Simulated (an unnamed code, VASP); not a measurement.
# Two plane-wave programs on LaNb2O2

Contents of INCAR:

```
PREC = Accurate ; ENCUT = 600
EDIFF = 1E-6 ; ISMEAR = 0
SIGMA = 0.1 ; LREAL = F
LASPH = T ; NELM = 60
ALGO = Normal ; ISIF = 3
LWAVE = F ; LCHARG = F
GGA = PE ; IBRION = 2
NSW = 90 ; EDIFFG = -0.04
```

Contents of KPOINTS:

```
regular mesh
0
Gamma
  4 4 4
```

POSCAR

```
LaNb2O2
1.0
    3.8759638400      0.0000000000      0.0000000000
    0.0000000000      4.0789026200      0.0000000000
    0.0000000000      0.0000000000      4.9759221000
La Nb O
1 2 2
Direct
    0.0000000000      0.5000000000      0.0000000000
    0.5000000000      0.5000000000      0.7747877600
    0.5000000000      0.5000000000      0.2252122400
    0.5000000000      0.5000000000      0.5000000000
    0.0000000000      0.0000000000      0.5000000000
```

Input for the unnamed code:

```yaml
crystal:
  lattice:
    - [3.87596384, 0.0, 0.0]
    - [0.0, 4.07890262, 0.0]
    - [0.0, 0.0, 4.9759221]
  atoms:
    - { symbol: La, position: [0.0, 0.5, 0.0] }
    - { symbol: Nb, position: [0.5, 0.5, 0.77478776] }
    - { symbol: Nb, position: [0.5, 0.5, 0.22521224] }
    - { symbol: O, position: [0.5, 0.5, 0.5] }
    - { symbol: O, position: [0.0, 0.0, 0.5] }
basis:
  ecutwfc: 420
kpoints:
  mp_grid: { grid: [4, 4, 4] }
hamiltonian:
  xc: pbe
scf:
  occupations: { method: gaussian, width: 0.1 }
  lower_state_search: "off"
output:
  forces: true
  stress: true
  eigenvalues: true
relax:
  adjacent_minimum: "off"
  f_tol: 0.04
  max_steps: 70
  cell: { stress_tol: 0.4 }
```

Alike in both runs: task relaxation of cell and atoms; functional PBE; k mesh 4 × 4 × 4; occupations gaussian, width 0.1 eV; no spin polarisation.

|  | VASP | unnamed code |
| --- | --- | --- |
| version | VASP 6.6.1 | unnamed code |
| potentials or method | VASP PAW PBE potentials, release 64 (La, Nb_sv, O), cutoff 600 eV | scalar-relativistic, plane waves, PAW |
| valence electrons in the cell | 49 | 49 |

VASP gave:

* gap on the k mesh at the Fermi level, each at its own relaxed structure (eV): none
* relaxed volume (Å³/atom): 20.03
* relaxed cell length with the largest relative difference (Å): 5.890

Question: Estimate the unnamed code's values.

Answer: gap on the k mesh at the Fermi level, each at its own relaxed structure (eV): none; relaxed volume (Å³/atom): 23.69; relaxed cell length with the largest relative difference (Å): 6.581.

A gap of «none» marks a metal or a gap that the smearing closes. One of these differences is far larger than is usual between the two programs; its cause wasn't traced.

The k mesh is coarse, so the values compare programs but aren't converged. Neither program's run includes spin-orbit coupling. Noted on VASP's run: the volume moved by over 15 %.

How long it took:

- unnamed code: 7.0 min of wall time on 1 thread of an Intel Xeon at 2.5 GHz (Skylake/Cascade Lake), started by `dft run input.yaml --threads 1 --pin off --max-ram 2560MiB --backend cpu --events-out ev --progress --plain --runs-dir out`.

Each run was timed once on a host shared with other jobs, which can slow it. The unnamed code's time covers its whole relaxation, of 35 steps. The unnamed code was a development build.
